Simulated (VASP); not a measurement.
# Cr (P6_3/mmc) in VASP: further runs

Cr is run at these levels: revPBE; tasks: single point.

Everything below comes from runs of VASP 6.6.1. Logs are shortened: lines on timing, memory, paths and dates and some standing lists are left out, and cuts for length are marked.

**1. The cell of the first run**

Symmetry: P6_3/mmc, No. 194, hexagonal system. The conventional cell has a = 2.398 Å, b = 2.398 Å, c = 4.282 Å, α = 90.00°, β = 90.00°, γ = 120.00°. Cr (site symmetry -6m2) has 12 Cr at 2.40 to 2.55 Å within 3.2 Å.

**2. Single point, revPBE (volume scaled by 0.88)**

Contents of INCAR:

```
ALGO = Normal
EDIFF = 1E-7
ENCUT = 520
GGA = RE
ISIF = 2
ISMEAR = -1
LASPH = T
LCHARG = T
LELF = T
LREAL = F
LVHAR = T
LWAVE = F
NBANDS = 19
NELM = 80
PREC = Accurate
SIGMA = 0.1
```

Contents of KPOINTS:

```
k-points
0
Gamma
  16 16 8
```

Contents of POSCAR:

```
Cr
1.0
    2.3976632992      0.0000000000      0.0000000000
   -1.1988316496      2.0764373269      0.0000000000
    0.0000000000      0.0000000000      4.2824688486
Cr
2
Direct
    0.3333333333      0.6666666667      0.2500000000
    0.6666666667      0.3333333333      0.7500000000
```

Potentials or basis: VASP PAW PBE potentials, release 64 (Cr_pv).

Command:

```sh
> cat potpaw_PBE.64/Cr_pv/POTCAR > POTCAR
> mpirun -np 1 vasp_std > vasp.out
```

OUTCAR:

```text
EDIFF = 1E-7
   ENCUT = 520
   GGA = RE
   ISIF = 2
   ISMEAR = -1
   LASPH = T
   LREAL = F
   NELM = 80
   PREC = Accurate

 ion  position               nearest neighbor table
   1  0.333  0.667  0.250-   2 2.55   2 2.55   2 2.55   2 2.55   2 2.55   2 2.55
   2  0.667  0.333  0.750-   1 2.55   1 2.55   1 2.55   1 2.55   1 2.55   1 2.55

  LATTYP: Found a hexagonal cell.
 ALAT       =     2.3976632992
 C/A-ratio  =     1.7861010134

  Lattice vectors:

 A1 = (   2.3976632992,   0.0000000000,   0.0000000000)
 A2 = (  -1.1988316496,   2.0764373269,   0.0000000000)
 A3 = (   0.0000000000,   0.0000000000,   4.2824688486)

Analysis of symmetry for initial positions (statically):
=====================================================================
 Subroutine PRICEL returns:
 Original cell was already a primitive cell.

 Routine SETGRP: Setting up the symmetry group for a
 hexagonal supercell.

 Subroutine GETGRP returns: Found 24 space group operations
 (whereof 12 operations were pure point group operations)
 out of a pool of 24 trial point group operations.

The static configuration has the point symmetry D_3d.
 The point group associated with its full space group is D_6h.

Analysis of symmetry for dynamics (positions and initial velocities):
=====================================================================
 Subroutine PRICEL returns:
 Original cell was already a primitive cell.

 Routine SETGRP: Setting up the symmetry group for a
 hexagonal supercell.

 Subroutine GETGRP returns: Found 24 space group operations
 (whereof 12 operations were pure point group operations)
 out of a pool of 24 trial point group operations.

The dynamic configuration has the point symmetry D_3d.
 The point group associated with its full space group is D_6h.

 Subroutine INISYM returns: Found 24 space group operations
 (whereof 12 operations are pure point group operations),
 and found     1 'primitive' translations

----------------------------------------------------------------------------------------

                                     Primitive cell

  volume of cell :      21.3207

  direct lattice vectors                    reciprocal lattice vectors
     2.397663299  0.000000000  0.000000000     0.417072739  0.240797058  0.000000000
    -1.198831650  2.076437327  0.000000000     0.000000000  0.481594117  0.000000000
     0.000000000  0.000000000  4.282468849     0.000000000  0.000000000  0.233510163

  length of vectors
     2.397663299  2.397663299  4.282468849     0.481594117  0.481594117  0.233510163

  position of ions in fractional coordinates (direct lattice)
     0.333333333  0.666666667  0.250000000
     0.666666667  0.333333333  0.750000000

  ion indices of the primitive-cell ions
   primitive index   ion index
                 1           1
                 2           2

----------------------------------------------------------------------------------------

 KPOINTS: k-points

Automatic generation of k-mesh.
 Grid dimensions read from file:
 generate k-points for:   16   16    8

 Generating k-lattice:

  Cartesian coordinates                     Fractional coordinates (reciprocal lattice)
     0.026067046  0.015049816  0.000000000     0.062500000  0.000000000  0.000000000
     0.000000000  0.030099632  0.000000000     0.000000000  0.062500000  0.000000000
     0.000000000  0.000000000  0.029188770     0.000000000  0.000000000  0.125000000

  Length of vectors
     0.030099632  0.030099632  0.029188770

  Shift w.r.t. Gamma in fractional coordinates (k-lattice)
     0.000000000  0.000000000  0.000000000

 Subroutine IBZKPT returns following result:
 ===========================================

 Found    150 irreducible k-points:

 Following reciprocal coordinates:
            Coordinates               Weight
  0.000000  0.000000  0.000000      1.000000
  0.062500 -0.000000  0.000000      6.000000
  0.125000 -0.000000  0.000000      6.000000
  0.187500  0.000000  0.000000      6.000000
  0.250000 -0.000000  0.000000      6.000000
  0.312500  0.000000  0.000000      6.000000
[... 16 lines left out ...]
  0.187500  0.187500  0.000000      6.000000
  0.250000  0.187500  0.000000     12.000000
 [... further k-points ...]
   k-points           NKPTS =    150   k-points in BZ     NKDIM =    150   number of bands    NBANDS=     19
   number of dos      NEDOS =    301   number of ions     NIONS =      2
   total plane-waves  NPLWV =  10368
   dimension x,y,z NGX =    18 NGY =   18 NGZ =   32
   dimension x,y,z NGXF=    36 NGYF=   36 NGZF=   64
   ions per type =               2
   NGX,Y,Z   is equivalent  to a cutoff of  12.48, 12.48, 12.42 a.u.
   NGXF,Y,Z  is equivalent  to a cutoff of  24.96, 24.96, 24.84 a.u.
 SYSTEM =  unknown system
   PREC   = accura    normal or accurate (medium, high low for compatibility)
   ISTART =      0    job   : 0-new  1-cont  2-samecut
   ICHARG =      2    charge: 1-file 2-atom 10-const
[... 89 lines left out ...]
      3     -30.4056      2.00000
      4     -30.3182      2.00000
      5     -30.2766      2.00000
      6     -30.1717      2.00000
[... 11 lines left out ...]
     18      16.1866      0.00000
     19      19.6626      0.00000

 k-point     4 :       0.1875    0.0000    0.0000
  band No.  band energies     occupation
      1     -31.2339      2.00000
      2     -30.6001      2.00000
      3     -30.5096      2.00000
      4     -30.4188      2.00000
      5     -30.3271      2.00000
      6     -30.2074      2.00000
[... 11 lines left out ...]
     18      17.4592      0.00000
     19      19.6629      0.00000

 k-point     5 :       0.2500   -0.0000    0.0000
  band No.  band energies     occupation
      1     -31.1462      2.00000
      2     -30.8286      2.00000
      3     -30.7285      2.00000
      4     -30.4357      2.00000
      5     -30.3852      2.00000
      6     -30.2503      2.00000
[... 11 lines left out ...]
     18      18.8254      0.00000
     19      19.6636      0.00000

 k-point     6 :       0.3125    0.0000    0.0000
  band No.  band energies     occupation
      1     -31.0552      2.00000
      2     -31.0494      2.00000
      3     -30.9416      2.00000
      4     -30.4613      2.00000
      5     -30.4421      2.00000
      6     -30.2937      2.00000
[... 11 lines left out ...]
     18      19.6653      0.00000
     19      19.6783      0.00000

 k-point     7 :       0.3750    0.0000    0.0000
  band No.  band energies     occupation
      1     -31.2452      2.00000
      2     -31.1182      2.00000
      3     -30.9548      2.00000
      4     -30.4953      2.00000
      5     -30.4896      2.00000
      6     -30.3308      2.00000
[... 11 lines left out ...]
     18      19.6676      0.00000
     19      19.6745      0.00000

 k-point     8 :       0.4375    0.0000    0.0000
  band No.  band energies     occupation
      1     -31.3711      2.00000
      2     -31.2346      2.00000
      3     -30.8789      2.00000
      4     -30.5305      2.00000
      5     -30.5210      2.00000
      6     -30.3556      2.00000
[... 256 lines left out ...]
 k-point    20 :       0.3125    0.1250    0.0000
  band No.  band energies     occupation
      1     -31.2118      2.00000
      2     -31.1023      2.00000
      3     -30.9261      2.00000
      4     -30.5764      2.00000
      5     -30.5067      2.00000
      6     -30.4327      2.00000
[... 11 lines left out ...]
     18      19.6684      0.00000
     19      19.6746      0.00000

 k-point    21 :       0.3750    0.1250    0.0000
  band No.  band energies     occupation
      1     -31.3208      2.00000
      2     -31.1910      2.00000
      3     -30.8508      2.00000
      4     -30.6232      2.00000
      5     -30.5444      2.00000
      6     -30.4661      2.00000
[... 11 lines left out ...]
     18      19.6670      0.00000
     19      19.6726      0.00000

 k-point    22 :       0.4375    0.1250    0.0000
  band No.  band energies     occupation
      1     -31.3589      2.00000
      2     -31.2220      2.00000
      3     -30.8186      2.00000
      4     -30.6395      2.00000
      5     -30.5634      2.00000
      6     -30.4779      2.00000
[... 11 lines left out ...]
     18      19.6179      0.00000
     19      19.6721      0.00000

 k-point    23 :       0.1875    0.1875    0.0000
  band No.  band energies     occupation
      1     -31.0263      2.00000
      2     -30.9793      2.00000
      3     -30.9617      2.00000
      4     -30.5117      2.00000
      5     -30.4680      2.00000
      6     -30.4130      2.00000
[... 11 lines left out ...]
     18      19.6664      0.00000
     19      19.6757      0.00000

 k-point    24 :       0.2500    0.1875    0.0000
  band No.  band energies     occupation
      1     -31.1213      2.00000
      2     -31.0601      2.00000
      3     -30.9368      2.00000
      4     -30.6098      2.00000
      5     -30.5014      2.00000
      6     -30.4979      2.00000
[... 11 lines left out ...]
     18      19.6682      0.00000
     19      19.6751      0.00000

 [... further k-points ...]

------------------------ aborting loop because EDIFF is reached ----------------------------------------

  FORCE on cell =-STRESS in cart. coord.  units (eV):
  Direction    XX          YY          ZZ          XY          YZ          ZX
  --------------------------------------------------------------------------------------
  -------------------------------------------------------------------------------------
  Total        5.0924055      5.0924055      4.5950345      0.0000000      0.0000000     -0.0000000
  in kB      382.6769694    382.6769695    345.3012256      0.0000000      0.0000000     -0.0000000
  external PRESSURE =     370.2183882 kB  Pullay stress =       0.0000000 kB

 VOLUME and BASIS-vectors are now :
 -----------------------------------------------------------------------------
  energy-cutoff  :      520.00
  volume of cell :       21.32
      direct lattice vectors                 reciprocal lattice vectors
     2.397663299  0.000000000  0.000000000     0.417072739  0.240797058  0.000000000
    -1.198831650  2.076437327  0.000000000     0.000000000  0.481594117  0.000000000
     0.000000000  0.000000000  4.282468849     0.000000000  0.000000000  0.233510163

 POSITION                                       TOTAL-FORCE (eV/Angst)
 -----------------------------------------------------------------------------------
     -0.00000      1.38429      1.07062         0.000000      0.000000      0.000000
      1.19883      0.69215      3.21185        -0.000000      0.000000      0.000000
 -----------------------------------------------------------------------------------
    total drift:                               -0.000000      0.000000     -0.000000

  FREE ENERGIE OF THE ION-ELECTRON SYSTEM (eV)
  ---------------------------------------------------
  free  energy   TOTEN  =       -17.1576604906 eV

  energy  without entropy=      -17.0630200472  energy(sigma->0) =      -17.11034027
```

Wall time 32 s (1 thread of Intel Xeon Platinum 8488C (Sapphire Rapids), shared host); peak memory 0.17 GiB.

Results:

```
Free energy            : -17.1577 eV
Pressure               : 37.0 GPa
Band gap on the k mesh : zero (band 12 reaches 13.15 eV, above the bottom of band 13 at 11.65 eV)
```

Stress tensor (GPa, compression positive):
```
38.27  0.00  0.00
 0.00 38.27  0.00
 0.00  0.00 34.53
```

Levels at points of the mesh, in eV from the Fermi level:
```tsv
k point	band 10	band 11	band 12	band 13	band 14	band 15
(0.00, 0.00, 0.00)	-0.45	-0.45	-0.10	-0.06	-0.06	1.22
(0.50, 0.00, 0.00)	-1.09	-0.55	-0.31	-0.22	2.67	3.25
(0.00, 0.00, 0.50)	-1.85	-0.42	-0.42	-0.42	-0.42	2.07
(0.50, 0.00, 0.50)	-2.88	1.06	1.06	1.52	1.52	3.33
```

Caveat: the PAW data sets were made with another functional, which shifts forces and pressure a little; the run has no spin polarisation. Spin polarisation is off, so any magnetic state and its effect on volume and gap are missing.

**3. Single point, revPBE (volume scaled by 0.92)**

Contents of INCAR:

```
ALGO = Normal
EDIFF = 1E-6
ENCUT = 520
GGA = RE
ISIF = 2
ISMEAR = -1
LASPH = T
LCHARG = F
LREAL = F
LWAVE = F
NBANDS = 19
NELM = 80
PREC = Accurate
SIGMA = 0.1
```

KPOINTS is that of step 2.

Contents of POSCAR:

```
Cr
1.0
    2.4334545953      0.0000000000      0.0000000000
   -1.2167272977      2.1074334985      0.0000000000
    0.0000000000      0.0000000000      4.3463957188
Cr
2
Direct
    0.3333333333      0.6666666667      0.2500000000
    0.6666666667      0.3333333333      0.7500000000
```

Potentials or basis: VASP PAW PBE potentials, release 64 (Cr_pv).

Command:

```sh
> cat potpaw_PBE.64/Cr_pv/POTCAR > POTCAR
> mpirun -np 1 vasp_std > vasp.out
```

It took 30 s on 1 thread of Intel Xeon Platinum 8488C (Sapphire Rapids), shared host; peak memory 0.16 GiB.

The run converged. Its results:

| Item | Value |
| --- | --- |
| Free energy | -17.3348 eV |
| Pressure | 21.9 GPa |
| Band gap on the k mesh | zero (band 12 reaches 12.44 eV, above the bottom of band 13 at 11.03 eV) |

Stress tensor (GPa, compression positive):
```
22.59  0.00  0.00
 0.00 22.59  0.00
 0.00  0.00 20.40
```

Levels at points of the mesh, in eV from the Fermi level:
```
           k point  band 9  band 10  band 11  band 12  band 13  band 14  band 15  band 16
(0.00, 0.00, 0.00)   -1.33    -0.41    -0.41    -0.18    -0.04    -0.04     1.16     1.16
(0.50, 0.00, 0.00)   -3.69    -1.02    -0.58    -0.30    -0.18     2.51     3.06     3.20
(0.00, 0.00, 0.50)   -1.74    -1.74    -0.38    -0.38    -0.38    -0.38     1.96     1.96
(0.50, 0.00, 0.50)   -2.70    -2.70     1.01     1.01     1.41     1.41     3.14     3.14
```

Caveat: the PAW data sets were made with another functional, which shifts forces and pressure a little; the run has no spin polarisation. Spin polarisation is off, so any magnetic state and its effect on volume and gap are missing.

**4. Single point, revPBE (volume scaled by 0.96)**

Contents of INCAR:

```
  PREC = Accurate
  ENCUT = 520
  EDIFF = 1E-6
  ISMEAR = -1
  SIGMA = 0.1
  LREAL = F
  LASPH = T
  NELM = 100
  ALGO = Normal
  ISIF = 2
  LWAVE = F
  LCHARG = F
  GGA = RE
  NBANDS = 19
```

Contents of KPOINTS:

```
Automatic mesh
0
Gamma
  16 16 8
```

Contents of POSCAR:

```
Cr
1.0
    2.4682229298      0.0000000000      0.0000000000
   -1.2341114649      2.1375437594      0.0000000000
    0.0000000000      0.0000000000      4.4084954762
Cr
2
Direct
    0.3333333333      0.6666666667      0.2500000000
    0.6666666667      0.3333333333      0.7500000000
```

Command:

```sh
> cat potpaw_PBE.64/Cr_pv/POTCAR > POTCAR
> mpirun -np 1 vasp_std > vasp.out
```

It took 31 s on 1 thread of Intel Xeon Platinum 8488C (Sapphire Rapids), shared host; peak memory 0.17 GiB.

Results (log left out):

| Quantity | Value |
| --- | --- |
| Free energy | -17.4292 eV |
| Pressure | 9.6 GPa |
| Band gap on the k mesh | zero (band 12 reaches 11.78 eV, above the bottom of band 13 at 10.46 eV) |

Stress tensor (GPa, compression positive):
```
9.91 0.00 0.00
0.00 9.91 0.00
0.00 0.00 9.00
```

Levels at points of the mesh, in eV from the Fermi level:
```
           k point  band 10  band 11  band 12  band 13  band 14  band 15
(0.00, 0.00, 0.00)    -0.37    -0.37    -0.23    -0.03    -0.03     1.10
(0.50, 0.00, 0.00)    -0.95    -0.60    -0.29    -0.16     2.37     2.89
(0.00, 0.00, 0.50)    -1.65    -0.34    -0.34    -0.34    -0.34     1.85
(0.50, 0.00, 0.50)    -2.54     0.97     0.97     1.32     1.32     2.96
```

Caveat: the PAW data sets were made with another functional, which shifts forces and pressure a little; the run has no spin polarisation. Spin polarisation is off, so any magnetic state and its effect on volume and gap are missing.

**5. Single point, revPBE (volume scaled by 1.12)**

Contents of INCAR:

```
SYSTEM = Cr
ALGO = Normal
EDIFF = 1E-7
ENCUT = 520
GGA = RE
ISIF = 2
ISMEAR = -1
LASPH = .True.
LCHARG = .True.
LELF = .True.
LREAL = .False.
LVHAR = .True.
LWAVE = .False.
NBANDS = 19
NELM = 60
PREC = Accurate
SIGMA = 0.1
```

Contents of KPOINTS:

```
k-points
0
Gamma
  16 16 8
  0 0 0
```

Contents of POSCAR:

```
Cr
1.0
    2.5983639320      0.0000000000      0.0000000000
   -1.2991819660      2.2502491734      0.0000000000
    0.0000000000      0.0000000000      4.6409404521
Cr
2
Direct
    0.3333333333      0.6666666667      0.2500000000
    0.6666666667      0.3333333333      0.7500000000
```

Command:

```sh
> cat potpaw_PBE.64/Cr_pv/POTCAR > POTCAR
> mpirun -np 1 vasp_std > vasp.out
```

It took 40 s on 1 thread of Intel Xeon Platinum 8488C (Sapphire Rapids), shared host; peak memory 0.18 GiB.

The run converged. Its results:

- Free energy: -17.2529 eV
- Pressure: -20.2 GPa
- Band gap on the k mesh: zero (band 12 reaches 9.60 eV, above the bottom of band 13 at 8.54 eV)

Stress tensor (GPa, compression positive):
```
-20.90   0.00   0.00
  0.00 -20.90   0.00
  0.00   0.00 -18.68
```

Levels at points of the mesh, in eV from the Fermi level:
```csv
k point,band 10,band 11,band 12,band 13,band 14,band 15
"(0.00, 0.00, 0.00)",-0.33,-0.27,-0.27,0.00,0.00,0.90
"(0.50, 0.00, 0.00)",-0.76,-0.63,-0.26,-0.09,1.91,2.34
"(0.00, 0.00, 0.50)",-1.35,-0.25,-0.25,-0.25,-0.25,1.50
"(0.50, 0.00, 0.50)",-2.04,0.81,0.81,1.04,1.04,2.40
```

Caveat: the PAW data sets were made with another functional, which shifts forces and pressure a little; the run has no spin polarisation. Spin polarisation is off, so any magnetic state and its effect on volume and gap are missing.

**6. Overview**

| cell | gap on the mesh (eV) | pressure (GPa) |
| --- | --- | --- |
| a = 2.398, b = 2.398, c = 4.282 Å, angles 90.0, 90.0, 120.0°, 2 atoms | none | 37.0 |
| a = 2.433, b = 2.433, c = 4.346 Å, angles 90.0, 90.0, 120.0°, 2 atoms | none | 21.9 |
| a = 2.468, b = 2.468, c = 4.408 Å, angles 90.0, 90.0, 120.0°, 2 atoms | none | 9.6 |
| a = 2.598, b = 2.598, c = 4.641 Å, angles 90.0, 90.0, 120.0°, 2 atoms | none | -20.2 |

Alike in all rows: task single point; level revPBE; potentials or basis VASP PAW PBE potentials, release 64 (Cr_pv); no spin polarisation; k mesh 16 × 16 × 8; cutoff (eV) 520; smearing fermi-dirac 0.1 eV.

Caveats: the PAW data sets were made with another functional, which shifts forces and pressure a little; the run has no spin polarisation.

Total energies depend on the potentials used, so only differences within one code and one set of settings carry meaning.
